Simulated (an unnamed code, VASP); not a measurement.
## One calculation of Al2O3, two programs

File INCAR:

```
SYSTEM = Al2O3
ALGO = Normal
EDIFF = 1E-6
ENCUT = 520
GGA = PE
ISIF = 2
ISMEAR = 0
ISPIN = 2
LASPH = .TRUE.
LCHARG = .FALSE.
LORBIT = 11
LREAL = .FALSE.
LWAVE = .FALSE.
MAGMOM = 0 0 0 0 1 1 1 1 1 1
NBANDS = 39
NELM = 150
PREC = Accurate
SIGMA = 0.1
```

File KPOINTS:

```
k-points
0
G
  4 4 4
  0 0 0
```

Contents of POSCAR:

```
Al2O3
1.0
    3.2093043100     -3.2093043100      0.0000000000
    3.2093043100      3.2093043100      0.0000000000
    0.0000000000      0.0000000000      5.9002341900
Al O
4 6
Direct
    0.0000000000      0.0000000000      0.7500000000
    0.0000000000      0.0000000000      0.2500000000
    0.5000000000      0.5000000000      0.0000000000
    0.5000000000      0.5000000000      0.5000000000
    0.6950000000      0.3050000000      0.7500000000
    0.6950000000      0.3050000000      0.2500000000
    0.3050000000      0.6950000000      0.7500000000
    0.3050000000      0.6950000000      0.2500000000
    0.8050000000      0.8050000000      0.0000000000
    0.1950000000      0.1950000000      0.0000000000
```

Input for the unnamed code:

```yaml
crystal:
  lattice:
    - [3.20930431, -3.20930431, 0.0]
    - [3.20930431, 3.20930431, 0.0]
    - [0.0, 0.0, 5.90023419]
  atoms:
    - { symbol: Al, position: [0.0, 0.0, 0.75] }
    - { symbol: Al, position: [0.0, 0.0, 0.25] }
    - { symbol: Al, position: [0.5, 0.5, 0.0] }
    - { symbol: Al, position: [0.5, 0.5, 0.5] }
    - { symbol: O, position: [0.695, 0.305, 0.75], spin: 1.0 }
    - { symbol: O, position: [0.695, 0.305, 0.25], spin: 1.0 }
    - { symbol: O, position: [0.305, 0.695, 0.75], spin: 1.0 }
    - { symbol: O, position: [0.305, 0.695, 0.25], spin: 1.0 }
    - { symbol: O, position: [0.805, 0.805, 0.0], spin: 1.0 }
    - { symbol: O, position: [0.195, 0.195, 0.0], spin: 1.0 }
basis:
  ecutwfc: 420
kpoints:
  mp_grid: { grid: [4, 4, 4] }
hamiltonian:
  xc: pbe
scf:
  occupations: { method: gaussian, width: 0.1 }
  lower_state_search: "off"
output:
  forces: true
  stress: true
  eigenvalues: true
  populations: true
magnetization:
  spin_polarized: true
```

Change from the starting cell: ordered vacancies on the anion sites of rutile (Cmmm, No. 65).

Alike in both runs: task single point; functional PBE; k mesh 4 × 4 × 4; occupations gaussian, width 0.1 eV; collinear spin.

|  | VASP | unnamed code |
| --- | --- | --- |
| version | VASP 6.6.1 | unnamed code |
| potentials or method | VASP PAW PBE potentials, release 64 (Al, O) | scalar-relativistic, plane waves, PAW |
| plane-wave cutoff (eV) | 520 | 420 |
| valence electrons in the cell | 48 | 48 |

VASP gave:

- gap on the k mesh at the Fermi level (eV): none
- pressure (GPa): -15.2
- traceless stress, the component that is largest in VASP (GPa): 12.83
- rms of the force components (eV/Å): 1.487
- net moment per atom (μB): 0.13
- size of the moment on the site where the two differ most (μB): 0.04

Question: Which values does the unnamed code return?

Answer: gap on the k mesh at the Fermi level (eV): none; pressure (GPa): -15.2; traceless stress, the component that is largest in VASP (GPa): 12.86; rms of the force components (eV/Å): 1.503; net moment per atom (μB): 0.13; size of the moment on the site where the two differ most (μB): 0.02.

Site moments also hang on the region over which each program counts them. Atom by atom the forces differ by 0.017 eV/Å (rms over components). A gap of «none» marks a metal or a gap that the smearing closes. With one functional, cell and mesh, what is left measures potentials, basis and numerics.

Cost of the runs:

|  | unnamed code | VASP |
| --- | --- | --- |
| wall time | 11 s | not given |
| run on | 1 thread | 1 core |
| processor | Intel Xeon 6975P-C (Granite Rapids) | virtual AMD Turin |
| launch command | `dft run input.yaml --threads 1 --pin off --max-ram 2560MiB --backend cpu --events-out ev --progress --plain --runs-dir out` | `mpirun -np 1 vasp_std > vasp.out` |

Each run was timed once on a host shared with other jobs, which can slow it. A run may also have computed things that aren't shown. The unnamed code was a development build.
